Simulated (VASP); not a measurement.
# AlW14 (a cell with a defect) in VASP: single point with PBEsol

Aim: the single point of AlW14 (a cell with a defect) with PBEsol.

Everything below comes from runs of VASP 6.6.1. Logs are shortened: lines on timing, memory, paths and dates and some standing lists are left out, and cuts for length are marked.

### 1 The cell of the first run

The cell holds a defect, 15 atoms: a = 6.368 Å, b = 6.368 Å, c = 6.368 Å, α = 90.00°, β = 90.00°, γ = 90.00°.

### 2 Single point, PBEsol

File INCAR:

```
PREC     = Accurate       # precision mode
ENCUT    = 400            # plane-wave cutoff, eV
EDIFF    = 1E-6           # SCF threshold, eV
ISMEAR   = 1              # smearing method
SIGMA    = 0.1            # smearing width, eV
LREAL    = F              # projectors in reciprocal space
LASPH    = T              # aspherical terms in the spheres
NELM     = 120            # most SCF steps
ALGO     = Normal         # electronic algorithm
ISIF     = 2              # what is computed and relaxed
LWAVE    = F              # write WAVECAR
LCHARG   = T              # write CHGCAR
GGA      = PS             # functional
LELF     = T              # ELF
LVHAR    = T            
NBANDS   = 112            # bands
GGA_COMPAT= F
```

File KPOINTS:

```
Automatic mesh
0
Gamma
  3 3 3
```

File POSCAR:

```
AlW14
1.0
    6.3684112200      0.0000000000      0.0000000000
    0.0000000000      6.3684112200      0.0000000000
    0.0000000000      0.0000000000      6.3684112200
W Al
14 1
Direct
   -0.0015409500     -0.0021341300     -0.0019288400
    0.0044010100      0.0031732600      0.4959868100
    0.2436120000      0.2432255100      0.7546438700
    0.0042870700      0.4957883800      0.0034956200
    0.2438735100      0.7544101900      0.2436659000
   -0.0067508600      0.5035376900      0.5037001100
    0.2518447500      0.7434801300      0.7438458100
    0.4966130600      0.0037617800      0.0042261800
    0.7560054100      0.2429163000      0.2430803400
    0.5046738800     -0.0079889000      0.5044383500
    0.7442186600      0.2511345300      0.7432399300
    0.5045993700      0.5041859700     -0.0073412300
    0.7444337300      0.7431194800      0.2514787600
    0.7498079900      0.7492224100      0.7494564300
    0.3751172100      0.3728950800      0.3735285100
```

Potentials or basis: VASP PAW PBE potentials, release 64 (W_sv, Al).

Started as:

```sh
cat potpaw_PBE.64/W_sv/POTCAR potpaw_PBE.64/Al/POTCAR > POTCAR
mpirun -np 1 vasp_std > vasp.out
```

OUTCAR:

```text
PREC = Accurate
   ENCUT = 400
   EDIFF = 1E-6
   ISMEAR = 1
   LREAL = F
   LASPH = T
   NELM = 120
   ISIF = 2
   GGA = PS

 ion  position               nearest neighbor table
   1  0.998  0.998  0.998-   9 2.69   3 2.70   5 2.70  14 2.74   7 2.80  13 2.80  11 2.80   2 3.17
                             4 3.17   8 3.17   8 3.20   4 3.20   2 3.20
   2  0.004  0.003  0.496-   3 2.71   5 2.72   9 2.73   7 2.78  11 2.78  14 2.80  13 2.81   1 3.17
                             6 3.18  10 3.18  10 3.19   6 3.19   1 3.20  15 3.42
   3  0.244  0.243  0.755-  15 2.70   1 2.70   2 2.71   4 2.72   8 2.73  12 2.80   6 2.80  10 2.80
                            11 3.18   7 3.18   7 3.19  11 3.19
   4  0.004  0.496  0.003-   5 2.72   9 2.72   3 2.72   7 2.78  13 2.78  14 2.80  11 2.81   1 3.17
                            12 3.18   6 3.18   6 3.19  12 3.19   1 3.20  15 3.43
   5  0.244  0.754  0.244-  15 2.70   1 2.70   4 2.72   2 2.72   8 2.73  10 2.79   6 2.80  12 2.80
                            13 3.18   7 3.18   7 3.19  13 3.19
   6  0.993  0.504  0.504-  15 2.70  14 2.70   7 2.72  13 2.72  11 2.73   9 2.79   5 2.80   3 2.80
                             2 3.18   4 3.18   4 3.19   2 3.19
   7  0.252  0.743  0.744-   6 2.72  10 2.72  12 2.72   4 2.78   2 2.78   1 2.80   8 2.82  14 3.17
                             3 3.18   5 3.18   5 3.19   3 3.19  14 3.20  15 3.43
   8  0.497  0.004  0.004-   9 2.71   5 2.73   3 2.73  13 2.78  11 2.78  14 2.80   7 2.82   1 3.17
                            12 3.18  10 3.18  10 3.19  12 3.19   1 3.20  15 3.41
   9  0.756  0.243  0.243-   1 2.69  15 2.69   8 2.71   4 2.72   2 2.73   6 2.79  12 2.81  10 2.81
                            13 3.18  11 3.18  11 3.19  13 3.19
  10  0.505  0.992  0.504-  15 2.69  14 2.69  11 2.71   7 2.72  13 2.73   5 2.79   3 2.80   9 2.81
                             2 3.18   8 3.18   8 3.19   2 3.19
  11  0.744  0.251  0.743-  10 2.71   6 2.73  12 2.73   2 2.78   8 2.78   1 2.80   4 2.81  14 3.17
                             3 3.18   9 3.18   9 3.19   3 3.19  14 3.20  15 3.42
  12  0.505  0.504  0.993-  15 2.69  14 2.70  13 2.71   7 2.72  11 2.73   3 2.80   5 2.80   9 2.81
                             8 3.18   4 3.18   4 3.19   8 3.19
  13  0.744  0.743  0.251-  12 2.71   6 2.72  10 2.73   4 2.78   8 2.78   1 2.80   2 2.81  14 3.17
                             5 3.18   9 3.18   9 3.19   5 3.19  14 3.20  15 3.42
  14  0.750  0.749  0.749-  10 2.69  12 2.70   6 2.70   1 2.74   4 2.80   2 2.80   8 2.80   7 3.17
                            13 3.17  11 3.17  11 3.20  13 3.20   7 3.20
  15  0.375  0.373  0.374-   9 2.69  10 2.69  12 2.69   3 2.70   5 2.70   6 2.70   8 3.41  11 3.42
                            13 3.42   2 3.42   4 3.43   7 3.43

  LATTYP: Found a simple cubic cell.
 ALAT       =     6.3684112200

  Lattice vectors:

 A1 = (   6.3684112200,   0.0000000000,   0.0000000000)
 A2 = (   0.0000000000,   6.3684112200,   0.0000000000)
 A3 = (   0.0000000000,   0.0000000000,   6.3684112200)

Analysis of symmetry for initial positions (statically):
=====================================================================
 Subroutine PRICEL returns:
 Original cell was already a primitive cell.

 Routine SETGRP: Setting up the symmetry group for a
 simple cubic supercell.

 Subroutine GETGRP returns: Found  1 space group operations
 (whereof  1 operations were pure point group operations)
 out of a pool of 48 trial point group operations.

The static configuration has the point symmetry C_1 .

Analysis of symmetry for dynamics (positions and initial velocities):
=====================================================================
 Subroutine PRICEL returns:
 Original cell was already a primitive cell.

 Routine SETGRP: Setting up the symmetry group for a
 simple cubic supercell.

 Subroutine GETGRP returns: Found  1 space group operations
 (whereof  1 operations were pure point group operations)
 out of a pool of 48 trial point group operations.

The dynamic configuration has the point symmetry C_1 .

 Subroutine INISYM returns: Found  1 space group operations
 (whereof  1 operations are pure point group operations),
 and found     1 'primitive' translations

----------------------------------------------------------------------------------------

                                     Primitive cell

  volume of cell :     258.2815

  direct lattice vectors                    reciprocal lattice vectors
     6.368411220  0.000000000  0.000000000     0.157025036  0.000000000  0.000000000
[... 69 lines left out ...]
  0.000000  0.000000  0.000000      1.000000
  0.333333  0.000000  0.000000      2.000000
  0.000000  0.333333  0.000000      2.000000
  0.000000  0.000000  0.333333      2.000000
  0.333333  0.333333  0.000000      2.000000
  0.000000  0.333333  0.333333      2.000000
  0.333333  0.000000  0.333333      2.000000
 -0.333333  0.333333  0.000000      2.000000
 -0.333333  0.000000  0.333333      2.000000
  0.000000 -0.333333  0.333333      2.000000
  0.333333  0.333333  0.333333      2.000000
 -0.333333  0.333333  0.333333      2.000000
 -0.333333 -0.333333  0.333333      2.000000
  0.333333 -0.333333  0.333333      2.000000
   k-points           NKPTS =     14   k-points in BZ     NKDIM =     14   number of bands    NBANDS=    112
   number of dos      NEDOS =    301   number of ions     NIONS =     15
   total plane-waves  NPLWV =  74088
   dimension x,y,z NGX =    42 NGY =   42 NGZ =   42
   dimension x,y,z NGXF=    84 NGYF=   84 NGZF=   84
   ions per type =              14   1
   NGX,Y,Z   is equivalent  to a cutoff of  10.96, 10.96, 10.96 a.u.
   NGXF,Y,Z  is equivalent  to a cutoff of  21.93, 21.93, 21.93 a.u.
 SYSTEM =  unknown system
   PREC   = accura    normal or accurate (medium, high low for compatibility)
   ISTART =      0    job   : 0-new  1-cont  2-samecut
   ICHARG =      2    charge: 1-file 2-atom 10-const
   ISPIN  =      1    spin polarized calculation?
   LNONCOLLINEAR =      F non collinear calculations
   LSORBIT =      F    spin-orbit coupling
   LASPH  =      T    aspherical Exc in radial PAW
   ENCUT  =  400.0 eV  29.40 Ry    5.42 a.u.  10.39 10.39 10.39*2*pi/ulx,y,z
   NELM   =    120;   NELMIN=  2; NELMDL= -5     # of ELM steps
   EDIFF  = 0.1E-05   stopping-criterion for ELM
   LREAL  =      F    real-space projection
   EDIFFG = 0.1E-04   stopping-criterion for IOM
   NSW    =      0    number of steps for IOM
   IBRION =     -1    ionic relax: 0-MD 1-quasi-New 2-CG
   NFREE  =      0    steps in history (QN), initial steepest desc. (CG)
   ISIF   =      2    stress and relaxation
   ISYM   =      2    0-nonsym 1-usesym 2-fastsym
   POTIM  = 0.5000    time-step for ionic-motion
   TEBEG  =    0.0;   TEEND  =   0.0 temperature during run
   PSTRESS=    0.0 pullay stress
   NELECT =     199.0000    total number of electrons
   NUPDOWN=      -1.0000    fix difference up-down
   EMIN   =  10.00;   EMAX   =-10.00  energy-range for DOS
   EFERMI =   0.00;   METHOD = LEGACY
   ISMEAR =     1;   SIGMA  =   0.10  broadening in eV -4-tet -1-fermi 0-gaus
   EFERMI_NEDOS =   21; number of points for ismear=-14 and -15
   IALGO  =     38    algorithm
   IMIX   =      4    mixing-type and parameters
     AMIX     =   0.40;   BMIX     =  1.00
     AMIX_MAG =   1.60;   BMIX_MAG =  1.00
  volume/ion in A,a.u.               =      17.22       116.20
  Fermi-wavevector in a.u.,A,eV,Ry     =   1.500818  2.836135 30.646515  2.252455
  Thomas-Fermi vector in A             =   2.612269
   LORBIT       =      0    0 simple, 1 ext, 2 COOP (PROOUT), +10 PAW based schemes
   GGA     = PS    functional components
   LHFCALC =     F    Hartree Fock is set to
   AEXX    =    0.0000 exact exchange contribution
   IVDW    =     0    specifies the selected vdW correction
   LEPSILON=     F    determine dielectric tensor
   LRPA    =     F    only Hartree local field effects (RPA)
 non-spin polarized calculation
 Methfessel and Paxton  Order N= 1 SIGMA  =   0.10
  energy-cutoff  :      400.00
  volume of cell :      258.28
 maximum number of plane-waves:      4701
 NGX is ok and might be reduce to    42
   NGX = 21   NGY = 21   NGZ = 21

 number of electron     199.0000041 magnetization

 Free energy of the ion-electron system (eV)
  ---------------------------------------------------
  ext. energy  EPLUGINS =         0.00000000
  ---------------------------------------------------
  free energy    TOTEN  =      -192.72869790 eV

  energy without entropy =     -192.73377395  energy(sigma->0) =     -192.73038992

 E-fermi :   9.4669     XC(G=0): -13.0127

 val. band max:        9.4228350722   @ k =  -0.3333   0.3333   0.3333
 cond. band min:       9.4811631075   @ k =   0.0000   0.0000   0.0000
 fundamental gap:      0.0583280353
 Fermi energy:         9.4668603244

 k-point     1 :       0.0000    0.0000    0.0000
  band No.  band energies     occupation
      1     -64.3253      2.00000
      2     -64.2748      2.00000
      3     -64.2736      2.00000
      4     -64.2709      2.00000
      5     -64.2697      2.00000
      6     -64.2442      2.00000
[... 1585 lines left out ...]
    110      11.8188      0.00000
    111      11.8465      0.00000
 [bands above 111 left out]

------------------------ aborting loop because EDIFF is reached ----------------------------------------

  FORCE on cell =-STRESS in cart. coord.  units (eV):
  Direction    XX          YY          ZZ          XY          YZ          ZX
  --------------------------------------------------------------------------------------
  -------------------------------------------------------------------------------------
  Total      -20.0989030    -20.1039092    -20.1098709     -1.7938916     -1.8021900     -1.7976907
  in kB     -124.6779464   -124.7090007   -124.7459829    -11.1279066    -11.1793835    -11.1514738
  external PRESSURE =    -124.7109767 kB  Pullay stress =       0.0000000 kB

 VOLUME and BASIS-vectors are now :
 -----------------------------------------------------------------------------
  energy-cutoff  :      400.00
  volume of cell :      258.28
      direct lattice vectors                 reciprocal lattice vectors
     6.368411220  0.000000000  0.000000000     0.157025036  0.000000000  0.000000000
     0.000000000  6.368411220  0.000000000     0.000000000  0.157025036  0.000000000
     0.000000000  0.000000000  6.368411220     0.000000000  0.000000000  0.157025036

 POSITION                                       TOTAL-FORCE (eV/Angst)
 -----------------------------------------------------------------------------------
      6.35860      6.35482      6.35613        -0.024690     -0.061413     -0.059080
      0.02803      0.02021      3.15865        -0.055970     -0.036899      0.060344
      1.55142      1.54896      4.80588        -0.033180     -0.078149      0.069058
      0.02730      3.15738      0.02226        -0.047575      0.056629     -0.045367
      1.55309      4.80439      1.55176        -0.049680      0.053519     -0.085948
      6.32542      3.20674      3.20777        -0.042965      0.073570      0.087261
      1.60385      4.73479      4.73712        -0.052211      0.046779      0.048638
      3.16264      0.02396      0.02691         0.046732     -0.052897     -0.071435
      4.81455      1.54699      1.54804         0.020798     -0.061510     -0.052537
      3.21397      6.31753      3.21247         0.069814     -0.045753      0.045463
      4.73949      1.59933      4.73326         0.034588     -0.051598      0.075336
      3.21350      3.21086      6.32166         0.073500      0.035791     -0.070286
      4.74086      4.73249      1.60152         0.030539      0.067641     -0.058439
      4.77509      4.77136      4.77285         0.057719      0.033665      0.047674
      2.38890      2.37475      2.37878        -0.027418      0.020626      0.009316
 -----------------------------------------------------------------------------------
    total drift:                               -0.000073      0.000495      0.000279

  FREE ENERGIE OF THE ION-ELECTRON SYSTEM (eV)
  ---------------------------------------------------
  free  energy   TOTEN  =      -192.7286979031 eV

  energy  without entropy=     -192.7337739466  energy(sigma->0) =     -192.73038992
```

Wall time 7.1 min (1 thread of Oxide Virtual Turin-like, shared host); peak memory 0.33 GiB.

What came out:

```
Free energy            : -192.7287 eV
Pressure               : -12.5 GPa
Largest force          : 0.122 eV/Å
Band gap on the k mesh : zero (an odd number of electrons rules out a gap without spin polarisation)
```

Forces in eV/Å, atoms in the order of the input:
```
W   -0.025 -0.061 -0.059
W   -0.056 -0.037  0.060
W   -0.033 -0.078  0.069
W   -0.048  0.057 -0.045
W   -0.050  0.054 -0.086
W   -0.043  0.074  0.087
W   -0.052  0.047  0.049
W    0.047 -0.053 -0.071
W    0.021 -0.062 -0.053
W    0.070 -0.046  0.045
W    0.035 -0.052  0.075
W    0.073  0.036 -0.070
W    0.031  0.068 -0.058
W    0.058  0.034  0.048
Al  -0.027  0.021  0.009
```

Stress tensor (GPa, compression positive):
```
-12.47  -1.11  -1.12
 -1.11 -12.47  -1.12
 -1.12  -1.12 -12.47
```

Levels at points of the mesh, in eV from the Fermi level:
| k point | band 97 | band 98 | band 99 | band 100 | band 101 | band 102 |
| --- | --- | --- | --- | --- | --- | --- |
| (0.00, 0.00, 0.00) | 0.02 | 0.19 | 0.76 | 0.76 | 0.81 | 0.93 |

Caveat: the PAW data sets were made with another functional, which shifts forces and pressure a little; spin-orbit coupling is left out, which moves the levels of the heavy elements.

The gap in the log of VASP goes by the Fermi energy; the results here count the filled bands.